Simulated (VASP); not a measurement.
# InP (I-4m2) in VASP: further runs

InP is run at these levels: r2SCAN; tasks: single point.

All numbers are computed with VASP 6.6.1; they aren't measurements. Logs are shortened: lines on timing, memory, paths and dates and some standing lists are left out, and cuts for length are marked.

### 1 The cell of the first run

It takes space group I-4m2 (No. 119, tetragonal). Conventional cell: a = 4.022 Å, b = 4.022 Å, c = 6.138 Å, α = 90.00°, β = 90.00°, γ = 90.00°. Within 3.3 Å of In (site symmetry -4m2) lie 4 P at 2.53 Å. P (site symmetry -4m2) has 4 In at 2.53 Å within 3.3 Å.

### 2 Single point, r2SCAN, non-collinear spin, zero start, spin-orbit coupling

The input, POSCAR:

```
InP
1.0
    0.0000000000      2.8442368532      3.0689345821
    2.8442368532      0.0000000000      3.0689345821
    2.8442368532      2.8442368532      0.0000000000
In P
1 1
Direct
    0.0000000000      0.0000000000      0.0000000000
    0.2500000000      0.2500000000      0.2500000000
```

The input, INCAR.step1:

```
ALGO = Normal
EDIFF = 1E-5
ENCUT = 550
GGA = PE
GGA_COMPAT = F
ISMEAR = 0
LASPH = T
LCHARG = F
LREAL = F
LSORBIT = T
LWAVE = T
MAGMOM = 0 0 0 0 0 0
NBANDS = 30
NELM = 200
PREC = Accurate
SIGMA = 0.01
```

The input, INCAR.step2:

```
ALGO = Normal
EDIFF = 1E-6
ENCUT = 550
GGA_COMPAT = F
ISIF = 2
ISMEAR = 0
ISTART = 1
LASPH = T
LCHARG = F
LMIXTAU = T
LORBIT = 11
LORBMOM = T
LREAL = F
LSORBIT = T
LWAVE = F
MAGMOM = 0 0 0 0 0 0
METAGGA = R2SCAN
NBANDS = 30
NELM = 200
PREC = Accurate
SIGMA = 0.01
```

The input, KPOINTS:

```
k-points
0
Gamma
  8 8 8
```

Potentials or basis: VASP PAW PBE potentials, release 64 (In_d, P).

Launch:

```console
> cat potpaw_PBE.64/In_d/POTCAR potpaw_PBE.64/P/POTCAR > POTCAR
> cp INCAR.step1 INCAR
> mpirun -np 1 vasp_ncl > vasp.out
> cp INCAR.step2 INCAR
> mpirun -np 1 vasp_ncl > vasp.out
```

OUTCAR:

```text
EDIFF = 1E-6
   ENCUT = 550
   ISIF = 2
   ISMEAR = 0
   ISTART = 1
   LASPH = T
   LORBIT = 11
   LREAL = F
   LSORBIT = T
   METAGGA = R2SCAN
   NELM = 200
   PREC = Accurate

 ion  position               nearest neighbor table
   1  0.000  0.000  0.000-   2 2.53   2 2.53   2 2.53   2 2.53
   2  0.250  0.250  0.250-   1 2.53   1 2.53   1 2.53   1 2.53

  LATTYP: Found a body centered tetragonal cell.
 ALAT       =     4.0223583324
 C/A-ratio  =     1.5259379342

  Lattice vectors:

 A1 = (  -2.8442368532,   0.0000000000,   3.0689345821)
 A2 = (   2.8442368532,   0.0000000000,   3.0689345821)
 A3 = (   0.0000000000,   2.8442368532,  -3.0689345821)

Analysis of symmetry for initial positions (statically):
=====================================================================
 Subroutine PRICEL returns:
 Original cell was already a primitive cell.

 Routine SETGRP: Setting up the symmetry group for a
 body centered tetragonal supercell.

 Subroutine GETGRP returns: Found  8 space group operations
 (whereof  8 operations were pure point group operations)
 out of a pool of 16 trial point group operations.

The static configuration has the point symmetry D_2d.

Analysis of symmetry for dynamics (positions and initial velocities):
=====================================================================
 Subroutine PRICEL returns:
 Original cell was already a primitive cell.

 Routine SETGRP: Setting up the symmetry group for a
 body centered tetragonal supercell.

 Subroutine GETGRP returns: Found  8 space group operations
 (whereof  8 operations were pure point group operations)
 out of a pool of 16 trial point group operations.

The dynamic configuration has the point symmetry D_2d.

Analysis of structural, dynamic, and magnetic symmetry:
=====================================================================
 Subroutine PRICEL returns:
 Original cell was already a primitive cell.

 Routine SETGRP: Setting up the symmetry group for a
 body centered tetragonal supercell.

 Subroutine GETGRP returns: Found  8 space group operations
 (whereof  8 operations were pure point group operations)
 out of a pool of 16 trial point group operations.

The overall configuration has the point symmetry D_2d.

 Subroutine INISYM returns: Found  8 space group operations
 (whereof  8 operations are pure point group operations),
 and found     1 'primitive' translations

----------------------------------------------------------------------------------------

                                     Primitive cell

  volume of cell :      49.6534

  direct lattice vectors                    reciprocal lattice vectors
     0.000000000  2.844236853  3.068934582    -0.175794080  0.175794080  0.162922991
     2.844236853  0.000000000  3.068934582     0.175794080 -0.175794080  0.162922991
     2.844236853  2.844236853  0.000000000     0.175794080  0.175794080 -0.162922991

  length of vectors
     4.184261314  4.184261314  4.022358332     0.297238991  0.297238991  0.297238991

  position of ions in fractional coordinates (direct lattice)
     0.000000000  0.000000000  0.000000000
     0.250000000  0.250000000  0.250000000

  ion indices of the primitive-cell ions
   primitive index   ion index
                 1           1
                 2           2

----------------------------------------------------------------------------------------

 KPOINTS: k-points

Automatic generation of k-mesh.
 Grid dimensions read from file:
 generate k-points for:    8    8    8

 Generating k-lattice:

  Cartesian coordinates                     Fractional coordinates (reciprocal lattice)
[... 93 lines left out ...]
  volume of cell :       49.65
 maximum number of plane-waves:      2960
   NGX = 15   NGY = 15   NGZ = 15

 number of electron      18.0000001 magnetization      -0.0000000      0.0000000      0.0000000

 number of electron      18.0000001 magnetization      -0.0000000      0.0000000     -0.0000000

 Free energy of the ion-electron system (eV)
  ---------------------------------------------------
  ext. energy  EPLUGINS =         0.00000000
  ---------------------------------------------------
  free energy    TOTEN  =       -32.28820234 eV

  energy without entropy =      -32.28820234  energy(sigma->0) =      -32.28820234

 E-fermi :   5.3706     XC(G=0):  -9.9498

 val. band max:        5.3264328905   @ k =   0.0000   0.0000   0.0000
 cond. band min:       6.3771940719   @ k =   0.0000   0.0000   0.0000
 fundamental gap:      1.0507611814
 Fermi energy:         5.3706458457

 k-point     1 :       0.0000    0.0000    0.0000
  band No.  band energies     occupation
      1      -9.9750      1.00000
      2      -9.9750      1.00000
      3      -9.9551      1.00000
      4      -9.9551      1.00000
      5      -9.1902      1.00000
      6      -9.1902      1.00000
[... 781 lines left out ...]
     29      16.5501      0.00000
     30      16.5633      0.00000

 [... further k-points ...]

------------------------ aborting loop because EDIFF is reached ----------------------------------------

  FORCE on cell =-STRESS in cart. coord.  units (eV):
  Direction    XX          YY          ZZ          XY          YZ          ZX
  --------------------------------------------------------------------------------------
  -------------------------------------------------------------------------------------
  Total        1.1534147      1.1534147     -0.0593384      0.0000000      0.0000000      0.0000000
  in kB       37.2174769     37.2174769     -1.9146845      0.0000000      0.0000000      0.0000000
  external PRESSURE =      24.1734231 kB  Pullay stress =       0.0000000 kB

 VOLUME and BASIS-vectors are now :
 -----------------------------------------------------------------------------
  energy-cutoff  :      550.00
  volume of cell :       49.65
      direct lattice vectors                 reciprocal lattice vectors
     0.000000000  2.844236853  3.068934582    -0.175794080  0.175794080  0.162922991
     2.844236853  0.000000000  3.068934582     0.175794080 -0.175794080  0.162922991
     2.844236853  2.844236853  0.000000000     0.175794080  0.175794080 -0.162922991

 POSITION                                       TOTAL-FORCE (eV/Angst)
 -----------------------------------------------------------------------------------
      0.00000      0.00000      0.00000         0.000000      0.000000      0.000000
      1.42212      1.42212      1.53447        -0.000000     -0.000000     -0.000000
 -----------------------------------------------------------------------------------
    total drift:                               -0.000000     -0.000000      0.000000

  FREE ENERGIE OF THE ION-ELECTRON SYSTEM (eV)
  ---------------------------------------------------
  free  energy   TOTEN  =       -32.2882023400 eV

  energy  without entropy=      -32.2882023400  energy(sigma->0) =      -32.28820234

 orbital moment (x)

 # of ion     p       d       tot
 ----------------------------------------
  1        -0.000   0.000  -0.000
  2         0.000   0.000   0.000
 ----------------------------------------
           -0.000   0.000  -0.000

 orbital moment (y)

 # of ion     p       d       tot
 ----------------------------------------
  1         0.000   0.000   0.000
  2        -0.000   0.000  -0.000
 ----------------------------------------
            0.000   0.000   0.000

 orbital moment (z)

 # of ion     p       d       tot
 ----------------------------------------
  1         0.000  -0.000  -0.000
  2         0.000   0.000   0.000
 ----------------------------------------
            0.000  -0.000  -0.000

 Spin-Orbit-Coupling matrix elements

 Ion:    1  E_soc:     -0.0682121
 l=   1
     0.0000000    -0.0050630    -0.0050345
    -0.0050630     0.0000000    -0.0050630
    -0.0050345    -0.0050630     0.0000000
 l=   2
     0.0000000    -0.0012930     0.0000000    -0.0012930    -0.0050191
    -0.0012930     0.0000000    -0.0037664    -0.0012996    -0.0012540
     0.0000000    -0.0037664     0.0000000    -0.0037664     0.0000000
    -0.0012930    -0.0012996    -0.0037664     0.0000000    -0.0012540
    -0.0050191    -0.0012540     0.0000000    -0.0012540     0.0000000
 l=   3
     0.0000000     0.0000000     0.0000000     0.0000000     0.0000000     0.0000000     0.0000000
     0.0000000     0.0000000     0.0000000     0.0000000     0.0000000     0.0000000     0.0000000
     0.0000000     0.0000000     0.0000000     0.0000000     0.0000000     0.0000000     0.0000000
     0.0000000     0.0000000     0.0000000     0.0000000     0.0000000     0.0000000     0.0000000
     0.0000000     0.0000000     0.0000000     0.0000000     0.0000000     0.0000000     0.0000000
     0.0000000     0.0000000     0.0000000     0.0000000     0.0000000     0.0000000     0.0000000
     0.0000000     0.0000000     0.0000000     0.0000000     0.0000000     0.0000000     0.0000000

 Ion:    2  E_soc:     -0.0010335
 l=   1
     0.0000000    -0.0001690    -0.0001788
    -0.0001690     0.0000000    -0.0001690
    -0.0001788    -0.0001690     0.0000000
 l=   2
     0.0000000     0.0000000     0.0000000     0.0000000     0.0000000
     0.0000000     0.0000000     0.0000000     0.0000000     0.0000000
     0.0000000     0.0000000     0.0000000     0.0000000     0.0000000
     0.0000000     0.0000000     0.0000000     0.0000000     0.0000000
     0.0000000     0.0000000     0.0000000     0.0000000     0.0000000
 l=   3
     0.0000000     0.0000000     0.0000000     0.0000000     0.0000000     0.0000000     0.0000000
     0.0000000     0.0000000     0.0000000     0.0000000     0.0000000     0.0000000     0.0000000
     0.0000000     0.0000000     0.0000000     0.0000000     0.0000000     0.0000000     0.0000000
     0.0000000     0.0000000     0.0000000     0.0000000     0.0000000     0.0000000     0.0000000
     0.0000000     0.0000000     0.0000000     0.0000000     0.0000000     0.0000000     0.0000000
     0.0000000     0.0000000     0.0000000     0.0000000     0.0000000     0.0000000     0.0000000
     0.0000000     0.0000000     0.0000000     0.0000000     0.0000000     0.0000000     0.0000000

 total charge

# of ion       s       p       d       tot
------------------------------------------
    1        0.818   0.815   9.906  11.539
    2        1.017   1.525   0.000   2.541
--------------------------------------------------
tot          1.835   2.340   9.906  14.081

 magnetization (x)

# of ion       s       p       d       tot
------------------------------------------
    1        0.000   0.000  -0.000  -0.000
    2       -0.000  -0.000   0.000  -0.000
--------------------------------------------------
tot         -0.000  -0.000  -0.000  -0.000

 magnetization (y)

# of ion       s       p       d       tot
------------------------------------------
    1        0.000   0.000   0.000   0.000
    2        0.000   0.000   0.000   0.000
--------------------------------------------------
tot          0.000   0.000   0.000   0.000

 magnetization (z)

# of ion       s       p       d       tot
------------------------------------------
    1        0.000   0.000   0.000   0.000
    2       -0.000   0.000   0.000  -0.000
--------------------------------------------------
tot         -0.000   0.000   0.000   0.000
```

Run time: 21 min. Hardware: 1 thread of Intel Xeon 8259CL, shared host; peak memory 0.49 GiB.

Results:

```yaml
Free_energy: -32.2882 eV
Pressure: 2.4 GPa
Net_moment: 0.00 μB per cell
Valence_electrons_inside_the_program's_atomic_spheres: In 11.54; P 2.54
```

Stress tensor (GPa, compression positive):
```
 3.72  0.00  0.00
 0.00  3.72  0.00
 0.00  0.00 -0.19
```

Moments on the atoms (μB; x, y, z):
```
In  0.00 0.00 0.00
P   0.00 0.00 0.00
```

Caveat: the PAW data sets were made with another functional, which shifts forces and pressure a little.

(Continued in part 2 of 2.)
